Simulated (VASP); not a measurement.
# GaMo (Fd-3m) in VASP: relaxation of cell and atoms with PBE

Aim: the relaxation of cell and atoms of GaMo with PBE.

All numbers are computed with VASP 6.6.1; they aren't measurements. Logs are shortened: lines on timing, memory, paths and dates and some standing lists are left out, and cuts for length are marked.

## 1. The cell of the first run

It takes space group Fd-3m (No. 227, cubic). Conventional cell: a = 6.767 Å, b = 6.767 Å, c = 6.767 Å, α = 90.00°, β = 90.00°, γ = 90.00°. Within 3.9 Å of Ga (site symmetry -43m) lie 4 Ga at 2.93 Å and 10 Mo at 2.93 to 3.38 Å. Mo (site symmetry -43m) has 4 Mo at 2.93 Å and 10 Ga at 2.93 to 3.38 Å within 3.9 Å.

The cell was generated, and may not be a known phase.

## 2. Relaxation of cell and atoms, PBE

INCAR

```
SYSTEM = GaMo
  PREC = Accurate
  ENCUT = 600
  EDIFF = 1E-6
  ISMEAR = 0
  SIGMA = 0.2
  LREAL = .False.
  LASPH = .True.
  NELM = 60
  ALGO = Normal
  ISIF = 3
  LWAVE = .False.
  LCHARG = .False.
  GGA = PE
  IBRION = 2
  NSW = 36
  EDIFFG = -0.08
```

KPOINTS

```
Automatic mesh
0
Gamma
  5 5 5
  0 0 0
```

POSCAR

```
GaMo
1.0
    0.0000000000      3.3834976700      3.3834976700
    3.3834976700      0.0000000000      3.3834976700
    3.3834976700      3.3834976700      0.0000000000
Ga Mo
2 2
Direct
    0.0000000000      0.0000000000      0.0000000000
    0.2500000000      0.2500000000      0.2500000000
    0.7500000000      0.7500000000      0.7500000000
    0.5000000000      0.5000000000      0.5000000000
```

Potentials or basis: VASP PAW PBE potentials, release 64 (Ga_d, Mo_sv).

Launch:

```
$ cat potpaw_PBE.64/Ga_d/POTCAR potpaw_PBE.64/Mo_sv/POTCAR > POTCAR
$ mpirun -np 1 vasp_std > vasp.out
```

OUTCAR:

```text
SYSTEM = GaMo
   PREC = Accurate
   ENCUT = 600
   EDIFF = 1E-6
   ISMEAR = 0
   LREAL = .False.
   LASPH = .True.
   NELM = 60
   ISIF = 3
   GGA = PE
   IBRION = 2
   NSW = 36
   EDIFFG = -0.08

 ion  position               nearest neighbor table
   1  0.000  0.000  0.000-   3 2.93   3 2.93   3 2.93   3 2.93
   2  0.250  0.250  0.250-   4 2.93   4 2.93   4 2.93   4 2.93
   3  0.750  0.750  0.750-   4 2.93   4 2.93   4 2.93   1 2.93   1 2.93   1 2.93   4 2.93   1 2.93

   4  0.500  0.500  0.500-   2 2.93   2 2.93   2 2.93   3 2.93   3 2.93   3 2.93   3 2.93   2 2.93

  LATTYP: Found a face centered cubic cell.
 ALAT       =     6.7669953400

  Lattice vectors:

 A1 = (   0.0000000000,   3.3834976700,   3.3834976700)
 A2 = (   3.3834976700,   0.0000000000,   3.3834976700)
 A3 = (   3.3834976700,   3.3834976700,   0.0000000000)

Analysis of symmetry for initial positions (statically):
=====================================================================
 Subroutine PRICEL returns:
 Original cell was already a primitive cell.

 Routine SETGRP: Setting up the symmetry group for a
 face centered cubic supercell.

 Subroutine GETGRP returns: Found 48 space group operations
 (whereof 24 operations were pure point group operations)
 out of a pool of 48 trial point group operations.

The static configuration has the point symmetry T_d .
 The point group associated with its full space group is O_h .

Analysis of symmetry for dynamics (positions and initial velocities):
=====================================================================
 Subroutine PRICEL returns:
 Original cell was already a primitive cell.

 Routine SETGRP: Setting up the symmetry group for a
 face centered cubic supercell.

 Subroutine GETGRP returns: Found 48 space group operations
 (whereof 24 operations were pure point group operations)
 out of a pool of 48 trial point group operations.

The dynamic configuration has the point symmetry T_d .
 The point group associated with its full space group is O_h .

 Subroutine INISYM returns: Found 48 space group operations
 (whereof 24 operations are pure point group operations),
 and found     1 'primitive' translations

----------------------------------------------------------------------------------------

                                     Primitive cell

  volume of cell :      77.4689

  direct lattice vectors                    reciprocal lattice vectors
     0.000000000  3.383497670  3.383497670    -0.147776073  0.147776073  0.147776073
     3.383497670  0.000000000  3.383497670     0.147776073 -0.147776073  0.147776073
     3.383497670  3.383497670  0.000000000     0.147776073  0.147776073 -0.147776073

  length of vectors
     4.784988293  4.784988293  4.784988293     0.255955667  0.255955667  0.255955667

  position of ions in fractional coordinates (direct lattice)
     0.000000000  0.000000000  0.000000000
     0.250000000  0.250000000  0.250000000
     0.750000000  0.750000000  0.750000000
     0.500000000  0.500000000  0.500000000

  ion indices of the primitive-cell ions
   primitive index   ion index
                 1           1
                 2           2
                 3           3
                 4           4

----------------------------------------------------------------------------------------

 KPOINTS: Automatic mesh

Automatic generation of k-mesh.
 Grid dimensions read from file:
 generate k-points for:    5    5    5

 Generating k-lattice:

  Cartesian coordinates                     Fractional coordinates (reciprocal lattice)
    -0.029555215  0.029555215  0.029555215     0.200000000  0.000000000  0.000000000
     0.029555215 -0.029555215  0.029555215     0.000000000  0.200000000  0.000000000
     0.029555215  0.029555215 -0.029555215     0.000000000  0.000000000  0.200000000

  Length of vectors
     0.051191133  0.051191133  0.051191133

  Shift w.r.t. Gamma in fractional coordinates (k-lattice)
     0.000000000  0.000000000  0.000000000

 Subroutine IBZKPT returns following result:
 ===========================================

 Found     10 irreducible k-points:

 Following reciprocal coordinates:
            Coordinates               Weight
  0.000000  0.000000  0.000000      1.000000
  0.200000  0.000000  0.000000      8.000000
  0.400000  0.000000  0.000000      8.000000
  0.200000  0.200000  0.000000      6.000000
  0.400000  0.200000  0.000000     24.000000
 -0.400000  0.200000  0.000000     24.000000
 -0.200000  0.200000  0.000000     12.000000
  0.400000  0.400000  0.000000      6.000000
 -0.400000  0.400000  0.000000     12.000000
 -0.400000  0.400000  0.200000     24.000000
   k-points           NKPTS =     10   k-points in BZ     NKDIM =     10   number of bands    NBANDS=     32
   number of dos      NEDOS =    301   number of ions     NIONS =      4
   total plane-waves  NPLWV =  64000
   dimension x,y,z NGX =    40 NGY =   40 NGZ =   40
   dimension x,y,z NGXF=    80 NGYF=   80 NGZF=   80
   ions per type =               2   2
   NGX,Y,Z   is equivalent  to a cutoff of  13.90, 13.90, 13.90 a.u.
   NGXF,Y,Z  is equivalent  to a cutoff of  27.79, 27.79, 27.79 a.u.
 SYSTEM =  GaMo
   PREC   = accura    normal or accurate (medium, high low for compatibility)
   ISTART =      0    job   : 0-new  1-cont  2-samecut
   ICHARG =      2    charge: 1-file 2-atom 10-const
   ISPIN  =      1    spin polarized calculation?
   LNONCOLLINEAR =      F non collinear calculations
   LSORBIT =      F    spin-orbit coupling
   LASPH  =      T    aspherical Exc in radial PAW
   ENCUT  =  600.0 eV  44.10 Ry    6.64 a.u.   9.56  9.56  9.56*2*pi/ulx,y,z
   NELM   =     60;   NELMIN=  2; NELMDL= -5     # of ELM steps
   EDIFF  = 0.1E-05   stopping-criterion for ELM
   LREAL  =      F    real-space projection
   EDIFFG = -.8E-01   stopping-criterion for IOM
   NSW    =     36    number of steps for IOM
   IBRION =      2    ionic relax: 0-MD 1-quasi-New 2-CG
   NFREE  =      1    steps in history (QN), initial steepest desc. (CG)
   ISIF   =      3    stress and relaxation
   ISYM   =      2    0-nonsym 1-usesym 2-fastsym
   POTIM  = 0.5000    time-step for ionic-motion
   TEBEG  =    0.0;   TEEND  =   0.0 temperature during run
   PSTRESS=    0.0 pullay stress
   NELECT =      54.0000    total number of electrons
   NUPDOWN=      -1.0000    fix difference up-down
   EMIN   =  10.00;   EMAX   =-10.00  energy-range for DOS
   EFERMI =   0.00;   METHOD = LEGACY
   ISMEAR =     0;   SIGMA  =   0.20  broadening in eV -4-tet -1-fermi 0-gaus
   EFERMI_NEDOS =   21; number of points for ismear=-14 and -15
   IALGO  =     38    algorithm
   IMIX   =      4    mixing-type and parameters
     AMIX     =   0.40;   BMIX     =  1.00
     AMIX_MAG =   1.60;   BMIX_MAG =  1.00
  volume/ion in A,a.u.               =      19.37       130.70
  Fermi-wavevector in a.u.,A,eV,Ry     =   1.451544  2.743020 28.667203  2.106980
  Thomas-Fermi vector in A             =   2.569029
   LORBIT       =      0    0 simple, 1 ext, 2 COOP (PROOUT), +10 PAW based schemes
   GGA     = PE    functional components
   LHFCALC =     F    Hartree Fock is set to
   AEXX    =    0.0000 exact exchange contribution
   IVDW    =     0    specifies the selected vdW correction
   LEPSILON=     F    determine dielectric tensor
   LRPA    =     F    only Hartree local field effects (RPA)
 conjugate gradient relaxation of ions
 non-spin polarized calculation
 Gauss-broadening in eV      SIGMA  =   0.20
  energy-cutoff  :      600.00
  volume of cell :       77.47
 maximum number of plane-waves:      2637
 NGX is ok and might be reduce to    40

--------------------------------------- Ionic step        1  -------------------------------------------

 number of electron      54.0000017 magnetization

 Free energy of the ion-electron system (eV)
  ---------------------------------------------------
  ext. energy  EPLUGINS =         0.00000000
  ---------------------------------------------------
  free energy    TOTEN  =       -25.68674717 eV

  energy without entropy =      -25.59506617  energy(sigma->0) =      -25.64090667

------------------------ aborting loop because EDIFF is reached ----------------------------------------

  FORCE on cell =-STRESS in cart. coord.  units (eV):
  Direction    XX          YY          ZZ          XY          YZ          ZX
  --------------------------------------------------------------------------------------
  -------------------------------------------------------------------------------------
  Total      -10.7577603    -10.7577603    -10.7577603      0.0000000      0.0000000     -0.0000000
  in kB     -222.4870841   -222.4870841   -222.4870841      0.0000000      0.0000000     -0.0000000
  external PRESSURE =    -222.4870841 kB  Pullay stress =       0.0000000 kB
[... 61 lines left out ...]
  energy  without entropy=      -25.6417376315  energy(sigma->0) =      -25.66484684

--------------------------------------- Ionic step        3  -------------------------------------------

 number of electron      53.9999994 magnetization

 E-fermi :   9.9755     XC(G=0): -12.7409

 val. band max:        9.8901043819   @ k =  -0.4000   0.4000   0.2000
 cond. band min:       9.9978133169   @ k =   0.0000   0.0000   0.0000
 fundamental gap:      0.1077089350
 Fermi energy:         9.9755300302

 k-point     1 :       0.0000    0.0000    0.0000
  band No.  band energies     occupation
      1     -50.7546      2.00000
      2     -50.5211      2.00000
      3     -25.0245      2.00000
      4     -25.0245      2.00000
      5     -25.0245      2.00000
      6     -24.5353      2.00000
[... 374 lines left out ...]
  energy  without entropy=      -26.9951024275  energy(sigma->0) =      -27.02781814

--------------------------------------- Ionic step        4  -------------------------------------------

 number of electron      53.9999994 magnetization

 Free energy of the ion-electron system (eV)
  ---------------------------------------------------
  ext. energy  EPLUGINS =         0.00000000
  ---------------------------------------------------
  free energy    TOTEN  =       -27.06235992 eV

  energy without entropy =      -26.99808960  energy(sigma->0) =      -27.03022476

 E-fermi :  10.0559     XC(G=0): -12.7729

 val. band max:        9.9663919569   @ k =  -0.4000   0.4000   0.2000
 cond. band min:      10.1044832428   @ k =   0.0000   0.0000   0.0000
 fundamental gap:      0.1380912859
 Fermi energy:        10.0559108782

 k-point     1 :       0.0000    0.0000    0.0000
  band No.  band energies     occupation
      1     -50.6706      2.00000
      2     -50.4317      2.00000
      3     -24.9451      2.00000
      4     -24.9451      2.00000
      5     -24.9451      2.00000
      6     -24.4475      2.00000
[... 370 lines left out ...]
  FREE ENERGIE OF THE ION-ELECTRON SYSTEM (eV)
  ---------------------------------------------------
  free  energy   TOTEN  =       -27.0623599222 eV

  energy  without entropy=      -26.9980896005  energy(sigma->0) =      -27.03022476

 reached required accuracy - stopping structural energy minimisation
```

It took 61 s on 1 thread of Intel Xeon 8481C, shared host; peak memory 0.26 GiB.

What came out:

```yaml
Free_energy: -27.0624 eV
Relaxed_volume: 15.44 Å³/atom
Relaxed_cell: a = 4.437 Å, b = 4.437 Å, c = 4.437 Å, α = 60.00°, β = 60.00°, γ = 60.00°
Space_group_after_relaxing_to_0.1_Å: Fd-3m (No. 227)
Energy_gained_by_relaxing: 343.9 meV/atom
Ionic_steps: 4
Pressure_after_relaxing: -0.3 GPa
```

Step by step:
```tsv
step	energy change (eV)	largest force (eV/Å)	pressure (GPa)	volume (Å³)
1	0.0000	0.0000	-22.25	77.47
2	-0.0012	0.0000	49.89	51.06
3	-1.3738	0.0000	-1.29	62.11
4	-1.3756	0.0000	-0.31	61.76
```

Final structure:
```yaml
crystal:
  lattice:
    - [0.00000, 3.13726, 3.13726]
    - [3.13726, 0.00000, 3.13726]
    - [3.13726, 3.13726, 0.00000]
  atoms:
    - { symbol: Ga, position: [0.00000, 0.00000, 0.00000] }
    - { symbol: Ga, position: [0.25000, 0.25000, 0.25000] }
    - { symbol: Mo, position: [0.75000, 0.75000, 0.75000] }
    - { symbol: Mo, position: [0.50000, 0.50000, 0.50000] }
```

Levels at points of the mesh, in eV from the Fermi level:
| k point | band 24 | band 25 | band 26 | band 27 | band 28 | band 29 | band 30 | band 31 |
| --- | --- | --- | --- | --- | --- | --- | --- | --- |
| (0.00, 0.00, 0.00) | -2.57 | -1.65 | -1.65 | -1.65 | 0.05 | 2.44 | 2.44 | 3.13 |

Caveat: the volume moved by over 15 % at a fixed basis, so the end points are rough.
